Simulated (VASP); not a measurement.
# ThGe3 (I4/mmm) in VASP: notebook

Runs on ThGe3. Level: PBEsol. Tasks: relaxation of shape and atoms at fixed volume, single point.

Everything below comes from runs of VASP 6.6.1. Logs are shortened: lines on timing, memory, paths and dates and some standing lists are left out, and cuts for length are marked.

### 1 The cell of the first run

Symmetry: I4/mmm, No. 139, tetragonal system. The conventional cell has a = 4.184 Å, b = 4.184 Å, c = 9.585 Å, α = 90.00°, β = 90.00°, γ = 90.00°. Within 3.9 Å of Th (site symmetry 4/mmm) lie 12 Ge at 2.96 to 3.18 Å. Ge (site symmetry 4/mmm) has 4 Th at 2.96 Å and 8 Ge at 3.18 Å within 3.9 Å. Within 3.9 Å of Ge (site symmetry -4m2) lie 8 Ge at 2.96 to 3.18 Å and 4 Th at 3.18 Å.

### 2 Relaxation of shape and atoms at fixed volume, PBEsol

INCAR reads:

```
PREC = Accurate
ENCUT = 600
EDIFF = 1E-6
ISMEAR = 0
SIGMA = 0.05
LREAL = F
LASPH = T
NELM = 100
ALGO = Normal
ISIF = 4
LWAVE = F
LCHARG = F
GGA = PS
IBRION = 2
NSW = 60
EDIFFG = -0.01
```

KPOINTS reads:

```
Automatic mesh
0
Gamma
  10 10 10
```

POSCAR reads:

```
ThGe3
1.0
   -2.0917824678      2.0917824678      4.7925328828
    2.0917824678     -2.0917824678      4.7925328828
    2.0917824678      2.0917824678     -4.7925328828
Th Ge
1 3
Direct
    0.0000000000      0.0000000000      0.0000000000
    0.5000000000      0.5000000000      0.0000000000
    0.7500000000      0.2500000000      0.5000000000
    0.2500000000      0.7500000000      0.5000000000
```

Potentials or basis: VASP PAW PBE potentials, release 64 (Th, Ge_d).

Started as:

```
$ cat potpaw_PBE.64/Th/POTCAR potpaw_PBE.64/Ge_d/POTCAR > POTCAR
$ mpirun -np 1 vasp_std > vasp.out
```

OUTCAR:

```text
PREC = Accurate
   ENCUT = 600
   EDIFF = 1E-6
   ISMEAR = 0
   LREAL = F
   LASPH = T
   NELM = 100
   ISIF = 4
   GGA = PS
   IBRION = 2
   NSW = 60
   EDIFFG = -0.01

 ion  position               nearest neighbor table
   1  0.000  0.000  0.000-   2 2.96   2 2.96   2 2.96   2 2.96   4 3.18   3 3.18   4 3.18   4 3.18
                             3 3.18   3 3.18   4 3.18   3 3.18
   2  0.500  0.500  0.000-   1 2.96   1 2.96   1 2.96   1 2.96
   3  0.750  0.250  0.500-   1 3.18   1 3.18   1 3.18   1 3.18
   4  0.250  0.750  0.500-   1 3.18   1 3.18   1 3.18   1 3.18

  LATTYP: Found a body centered tetragonal cell.
 ALAT       =     4.1835649356
 C/A-ratio  =     2.2911239369

  Lattice vectors:

 A1 = (  -2.0917824678,   2.0917824678,   4.7925328828)
 A2 = (   2.0917824678,  -2.0917824678,   4.7925328828)
 A3 = (   2.0917824678,   2.0917824678,  -4.7925328828)

Analysis of symmetry for initial positions (statically):
=====================================================================
 Subroutine PRICEL returns:
 Original cell was already a primitive cell.

 Routine SETGRP: Setting up the symmetry group for a
 body centered tetragonal supercell.

 Subroutine GETGRP returns: Found 16 space group operations
 (whereof 16 operations were pure point group operations)
 out of a pool of 16 trial point group operations.

The static configuration has the point symmetry D_4h.

Analysis of symmetry for dynamics (positions and initial velocities):
=====================================================================
 Subroutine PRICEL returns:
 Original cell was already a primitive cell.

 Routine SETGRP: Setting up the symmetry group for a
 body centered tetragonal supercell.

 Subroutine GETGRP returns: Found 16 space group operations
 (whereof 16 operations were pure point group operations)
 out of a pool of 16 trial point group operations.

The dynamic configuration has the point symmetry D_4h.

 Subroutine INISYM returns: Found 16 space group operations
 (whereof 16 operations are pure point group operations),
 and found     1 'primitive' translations

----------------------------------------------------------------------------------------

                                     Primitive cell

  volume of cell :      83.8799

  direct lattice vectors                    reciprocal lattice vectors
    -2.091782468  2.091782468  4.792532883     0.000000000  0.239030591  0.104328966
     2.091782468 -2.091782468  4.792532883     0.239030591  0.000000000  0.104328966
     2.091782468  2.091782468 -4.792532883     0.239030591  0.239030591  0.000000000

  length of vectors
     5.632004902  5.632004902  5.632004902     0.260806742  0.260806742  0.338040304

  position of ions in fractional coordinates (direct lattice)
     0.000000000  0.000000000  0.000000000
     0.500000000  0.500000000  0.000000000
     0.750000000  0.250000000  0.500000000
     0.250000000  0.750000000  0.500000000

  ion indices of the primitive-cell ions
   primitive index   ion index
                 1           1
                 2           2
                 3           3
                 4           4

----------------------------------------------------------------------------------------

 KPOINTS: Automatic mesh

Automatic generation of k-mesh.
 Grid dimensions read from file:
 generate k-points for:   10   10   10

 Generating k-lattice:

  Cartesian coordinates                     Fractional coordinates (reciprocal lattice)
     0.000000000  0.023903059  0.010432897     0.100000000  0.000000000  0.000000000
     0.023903059  0.000000000  0.010432897     0.000000000  0.100000000  0.000000000
     0.023903059  0.023903059  0.000000000     0.000000000  0.000000000  0.100000000

  Length of vectors
     0.026080674  0.026080674  0.033804030

  Shift w.r.t. Gamma in fractional coordinates (k-lattice)
     0.000000000  0.000000000  0.000000000

 Subroutine IBZKPT returns following result:
 ===========================================

 Found    102 irreducible k-points:

 Following reciprocal coordinates:
            Coordinates               Weight
  0.000000  0.000000  0.000000      1.000000
  0.100000 -0.000000  0.000000      8.000000
  0.200000 -0.000000  0.000000      8.000000
  0.300000 -0.000000  0.000000      8.000000
  0.400000 -0.000000  0.000000      8.000000
  0.500000 -0.000000  0.000000      4.000000
[... 16 lines left out ...]
  0.300000  0.300000  0.000000      8.000000
  0.400000  0.300000  0.000000     16.000000
 [... further k-points ...]
   k-points           NKPTS =    102   k-points in BZ     NKDIM =    102   number of bands    NBANDS=     32
   number of dos      NEDOS =    301   number of ions     NIONS =      4
   total plane-waves  NPLWV = 110592
   dimension x,y,z NGX =    48 NGY =   48 NGZ =   48
   dimension x,y,z NGXF=    96 NGYF=   96 NGZF=   96
   ions per type =               1   3
   NGX,Y,Z   is equivalent  to a cutoff of  14.17, 14.17, 14.17 a.u.
   NGXF,Y,Z  is equivalent  to a cutoff of  28.34, 28.34, 28.34 a.u.
 SYSTEM =  unknown system
   PREC   = accura    normal or accurate (medium, high low for compatibility)
   ISTART =      0    job   : 0-new  1-cont  2-samecut
   ICHARG =      2    charge: 1-file 2-atom 10-const
   ISPIN  =      1    spin polarized calculation?
   LNONCOLLINEAR =      F non collinear calculations
   LSORBIT =      F    spin-orbit coupling
   LASPH  =      T    aspherical Exc in radial PAW
   ENCUT  =  600.0 eV  44.10 Ry    6.64 a.u.  11.25 11.25 11.25*2*pi/ulx,y,z
   NELM   =    100;   NELMIN=  2; NELMDL= -5     # of ELM steps
   EDIFF  = 0.1E-05   stopping-criterion for ELM
   LREAL  =      F    real-space projection
   EDIFFG = -.1E-01   stopping-criterion for IOM
   NSW    =     60    number of steps for IOM
   IBRION =      2    ionic relax: 0-MD 1-quasi-New 2-CG
   NFREE  =      1    steps in history (QN), initial steepest desc. (CG)
   ISIF   =      4    stress and relaxation
   ISYM   =      2    0-nonsym 1-usesym 2-fastsym
   POTIM  = 0.5000    time-step for ionic-motion
   TEBEG  =    0.0;   TEEND  =   0.0 temperature during run
   PSTRESS=    0.0 pullay stress
   NELECT =      54.0000    total number of electrons
   NUPDOWN=      -1.0000    fix difference up-down
   EMIN   =  10.00;   EMAX   =-10.00  energy-range for DOS
   EFERMI =   0.00;   METHOD = LEGACY
   ISMEAR =     0;   SIGMA  =   0.05  broadening in eV -4-tet -1-fermi 0-gaus
   EFERMI_NEDOS =   21; number of points for ismear=-14 and -15
   IALGO  =     38    algorithm
   IMIX   =      4    mixing-type and parameters
     AMIX     =   0.40;   BMIX     =  1.00
     AMIX_MAG =   1.60;   BMIX_MAG =  1.00
  volume/ion in A,a.u.               =      20.97       141.51
  Fermi-wavevector in a.u.,A,eV,Ry     =   1.413579  2.671277 27.187232  1.998205
  Thomas-Fermi vector in A             =   2.535210
   LORBIT       =      0    0 simple, 1 ext, 2 COOP (PROOUT), +10 PAW based schemes
   GGA     = PS    functional components
   LHFCALC =     F    Hartree Fock is set to
   AEXX    =    0.0000 exact exchange contribution
   IVDW    =     0    specifies the selected vdW correction
   LEPSILON=     F    determine dielectric tensor
   LRPA    =     F    only Hartree local field effects (RPA)
 conjugate gradient relaxation of ions
 non-spin polarized calculation
 Gauss-broadening in eV      SIGMA  =   0.05
  energy-cutoff  :      600.00
  volume of cell :       83.88
 maximum number of plane-waves:      2839
 NGX is ok and might be reduce to    48
   NGX = 23   NGY = 23   NGZ = 23

--------------------------------------- Ionic step        1  -------------------------------------------

 number of electron      53.9999988 magnetization

 Free energy of the ion-electron system (eV)
  ---------------------------------------------------
  ext. energy  EPLUGINS =         0.00000000
  ---------------------------------------------------
  free energy    TOTEN  =       -24.44567715 eV

  energy without entropy =      -24.44146806  energy(sigma->0) =      -24.44357260

------------------------ aborting loop because EDIFF is reached ----------------------------------------

  FORCE on cell =-STRESS in cart. coord.  units (eV):
  Direction    XX          YY          ZZ          XY          YZ          ZX
  --------------------------------------------------------------------------------------
  -------------------------------------------------------------------------------------
  Total        0.0272453      0.0272453      0.1462758      0.0000000     -0.0000000      0.0000000
  in kB        0.5204084      0.5204084      2.7939900      0.0000000     -0.0000000      0.0000000
  external PRESSURE =       1.2782689 kB  Pullay stress =       0.0000000 kB
[... 61 lines left out ...]
  energy  without entropy=      -24.4416172845  energy(sigma->0) =      -24.44369498

--------------------------------------- Ionic step        3  -------------------------------------------

 number of electron      53.9999988 magnetization

 Free energy of the ion-electron system (eV)
  ---------------------------------------------------
  ext. energy  EPLUGINS =         0.00000000
  ---------------------------------------------------
  free energy    TOTEN  =       -24.44583862 eV

  energy without entropy =      -24.44183362  energy(sigma->0) =      -24.44383612

 E-fermi :   7.3295     XC(G=0): -11.5300

 val. band max:        7.3285668261   @ k =  -0.2000  -0.4000   0.2000
 cond. band min:       7.3300212068   @ k =  -0.1000   0.1000   0.0000
 fundamental gap:      0.0014543808
 Fermi energy:         7.3294640413

 k-point     1 :       0.0000    0.0000    0.0000
  band No.  band energies     occupation
      1     -31.8122      2.00000
      2     -17.0797      2.00000
      3     -17.0433      2.00000
      4     -16.9912      2.00000
      5     -16.9912      2.00000
      6     -16.9851      2.00000
[... 829 lines left out ...]
     31       9.9596      0.00000
     32       9.9815      0.00000

 [... further k-points ...]
[... 5 lines left out ...]
  --------------------------------------------------------------------------------------
  -------------------------------------------------------------------------------------
  Total        0.0949150      0.0949150      0.0700499      0.0000000     -0.0000000      0.0000000
  in kB        1.8129568      1.8129568      1.3380121      0.0000000     -0.0000000      0.0000000
  external PRESSURE =       1.6546419 kB  Pullay stress =       0.0000000 kB
[... 19 lines left out ...]
  FREE ENERGIE OF THE ION-ELECTRON SYSTEM (eV)
  ---------------------------------------------------
  free  energy   TOTEN  =       -24.4458386196 eV

  energy  without entropy=      -24.4418336174  energy(sigma->0) =      -24.44383612

 reached required accuracy - stopping structural energy minimisation
```

Wall time 16 min (1 thread of AMD EPYC 9R14 (Zen 4), shared host); peak memory 0.54 GiB.

What came out:

| Quantity | Value |
| --- | --- |
| Free energy | -24.4458 eV |
| Energy gained by relaxing | 0.0 meV/atom |
| Ionic steps | 3 |
| Pressure after relaxing | 0.2 GPa |
| Band gap on the k mesh | zero (bands 27 and 28 overlap by 1.02 eV) |

The path:
| step | energy change (eV) | largest force (eV/Å) | pressure (GPa) | volume (Å³) |
| --- | --- | --- | --- | --- |
| 1 | 0.0000 | 0.0000 | 0.13 | 83.88 |
| 2 | -0.0001 | 0.0000 | 0.13 | 83.88 |
| 3 | -0.0002 | 0.0000 | 0.17 | 83.88 |

Final structure:
```
Th Ge
1.0
    -2.08825    2.08825    4.80878
     2.08825   -2.08825    4.80878
     2.08825    2.08825   -4.80878
Th Ge
1 3
Direct
  0.00000 0.00000 0.00000
  0.50000 0.50000 0.00000
  0.75000 0.25000 0.50000
  0.25000 0.75000 0.50000
```

Levels at points of the mesh, in eV from the Fermi level:
```
           k point  band 25  band 26  band 27  band 28  band 29  band 30
(0.00, 0.00, 0.00)    -2.79    -2.39    -0.33    -0.33     2.32     2.47
(0.50, 0.00, 0.00)    -1.33    -0.21    -0.09    -0.09     0.14     0.65
(0.50, 0.50, 0.00)    -2.43    -1.82     0.25     1.18     1.64     2.56
(0.50, 0.50, 0.50)    -1.32     0.31     0.47     0.47     0.99     1.08
```

Caveat: the PAW data sets were made with another functional, which shifts forces and pressure a little; spin-orbit coupling is left out, which moves the levels of the heavy elements.

### 3 Single point, PBEsol

This run uses another cell than the first one, of 25.72 Å³/atom.

INCAR reads:

```
PREC = Accurate ; ENCUT = 520
EDIFF = 1E-7 ; ISMEAR = 0
SIGMA = 0.05 ; LREAL = False
LASPH = True ; NELM = 100
ALGO = Normal ; ISIF = 2
LWAVE = False ; LCHARG = False
GGA = PS ; NBANDS = 35
```

KPOINTS reads:

```
regular mesh
0
Gamma
  6 6 6
```

POSCAR reads:

```
ThGe3
1.0
   -2.2601003365      2.2601003365      5.0342463808
    2.2601003365     -2.2601003365      5.0342463808
    2.2601003365      2.2601003365     -5.0342463808
Th Ge
1 3
Direct
    0.0000000000      0.0000000000      0.0000000000
    0.5000000000      0.5000000000      0.0000000000
    0.7500000000      0.2500000000      0.5000000000
    0.2500000000      0.7500000000      0.5000000000
```

Potentials or basis: VASP PAW PBE potentials, release 64 (Th, Ge_d).

Started as:

```
$ cat potpaw_PBE.64/Th/POTCAR potpaw_PBE.64/Ge_d/POTCAR > POTCAR
$ mpirun -np 1 vasp_std > vasp.out
```

Run time: 89 s. Hardware: 1 thread of Intel Xeon 6975P-C (Granite Rapids), shared host; peak memory 0.38 GiB.

It converged, with:

```
Free energy            : -23.5514 eV
Pressure               : -12.1 GPa
Band gap on the k mesh : zero (bands 27 and 28 overlap by 0.82 eV)
```

Stress tensor (GPa, compression positive):
```
-13.36   0.00   0.00
  0.00 -13.36   0.00
  0.00   0.00  -9.44
```

Levels at points of the mesh, in eV from the Fermi level:
| k point | band 24 | band 25 | band 26 | band 27 | band 28 | band 29 | band 30 | band 31 |
| --- | --- | --- | --- | --- | --- | --- | --- | --- |
| (0.00, 0.00, 0.00) | -2.21 | -2.21 | -1.82 | -0.30 | -0.30 | 1.90 | 1.97 | 1.97 |
| (0.50, 0.00, 0.00) | -2.09 | -0.77 | -0.34 | -0.15 | 0.00 | 0.03 | 0.48 | 1.86 |
| (0.50, 0.50, 0.00) | -3.14 | -1.98 | -1.79 | -0.02 | 1.23 | 1.41 | 1.98 | 2.02 |
| (0.50, 0.50, 0.50) | -1.91 | -1.18 | 0.38 | 0.51 | 0.51 | 0.89 | 1.09 | 1.26 |

Caveat: the cell stands under tension; the PAW data sets were made with another functional, which shifts forces and pressure a little; spin-orbit coupling is left out, which moves the levels of the heavy elements.

### 4 Single point, PBEsol (23.21 Å³/atom)

This run uses another cell than the first one, of 23.21 Å³/atom.

INCAR reads:

```
SYSTEM = ThGe3
PREC     = Accurate       ! precision mode
ENCUT    = 520            ! plane-wave cutoff, eV
EDIFF    = 1E-7           ! SCF threshold, eV
ISMEAR   = 0              ! smearing method
SIGMA    = 0.05           ! smearing width, eV
LREAL    = .FALSE.        ! projectors in reciprocal space
LASPH    = .TRUE.         ! aspherical terms in the spheres
NELM     = 100            ! most SCF steps
ALGO     = Normal         ! electronic algorithm
ISIF     = 2              ! what is computed and relaxed
LWAVE    = .FALSE.        ! write WAVECAR
LCHARG   = .FALSE.        ! write CHGCAR
GGA      = PS             ! functional
NBANDS   = 35             ! bands
```

KPOINTS reads:

```
Automatic mesh
0
G
  6 6 6
  0 0 0
```

POSCAR reads:

```
ThGe3
1.0
   -2.1427455737      2.1427455737      5.0547060374
    2.1427455737     -2.1427455737      5.0547060374
    2.1427455737      2.1427455737     -5.0547060374
Th Ge
1 3
Direct
    0.0000000000      0.0000000000      0.0000000000
    0.5000000000      0.5000000000      0.0000000000
    0.7500000000      0.2500000000      0.5000000000
    0.2500000000      0.7500000000      0.5000000000
```

Started as:

```
$ cat potpaw_PBE.64/Th/POTCAR potpaw_PBE.64/Ge_d/POTCAR > POTCAR
$ mpirun -np 1 vasp_std > vasp.out
```

It took 79 s on 1 thread of Intel Xeon 6975P-C (Granite Rapids), shared host; peak memory 0.39 GiB.

It converged, with:

| Property | Result |
| --- | --- |
| Free energy | -24.2250 eV |
| Pressure | -7.0 GPa |
| Band gap on the k mesh | zero (bands 27 and 28 overlap by 0.76 eV) |

Stress tensor (GPa, compression positive):
```
-6.87  0.00  0.00
 0.00 -6.87  0.00
 0.00  0.00 -7.31
```

Levels at points of the mesh, in eV from the Fermi level:
```tsv
k point	band 25	band 26	band 27	band 28	band 29	band 30
(0.00, 0.00, 0.00)	-2.33	-1.92	-0.18	-0.18	2.18	2.30
(0.50, 0.00, 0.00)	-1.20	-0.16	0.07	0.10	0.14	0.71
(0.50, 0.50, 0.00)	-2.07	-1.75	0.16	1.02	1.51	2.36
(0.50, 0.50, 0.50)	-1.37	0.48	0.50	0.50	0.78	0.88
```

Caveat: the cell stands under tension; the PAW data sets were made with another functional, which shifts forces and pressure a little; spin-orbit coupling is left out, which moves the levels of the heavy elements.

### 5 Summary

| task | cell | k mesh | cutoff (eV) | gap on the mesh (eV) | pressure (GPa) |
| --- | --- | --- | --- | --- | --- |
| relaxation of shape and atoms at fixed volume | relaxed from a = 5.632 Å, angles 136.4, 136.4, 63.4°, 4 atoms | 10 × 10 × 10 | 600 | none | 0.2 |
| single point | a = 5.963 Å, angles 135.5, 135.5, 64.8°, 4 atoms | 6 × 6 × 6 | 520 | none | -12.1 |
| single point | a = 5.893 Å, angles 137.4, 137.4, 61.9°, 4 atoms | 6 × 6 × 6 | 520 | none | -7.0 |

Alike in all rows: level PBEsol; potentials or basis VASP PAW PBE potentials, release 64 (Th, Ge_d); no spin polarisation; smearing gaussian 0.05 eV.

Caveats: the PAW data sets were made with another functional, which shifts forces and pressure a little; spin-orbit coupling is left out, which moves the levels of the heavy elements; the cell stands under tension (at least some runs).

Total energies depend on the potentials used, so only differences within one code and one set of settings carry meaning.

The gap in the log of VASP goes by the Fermi energy; the results here count the filled bands.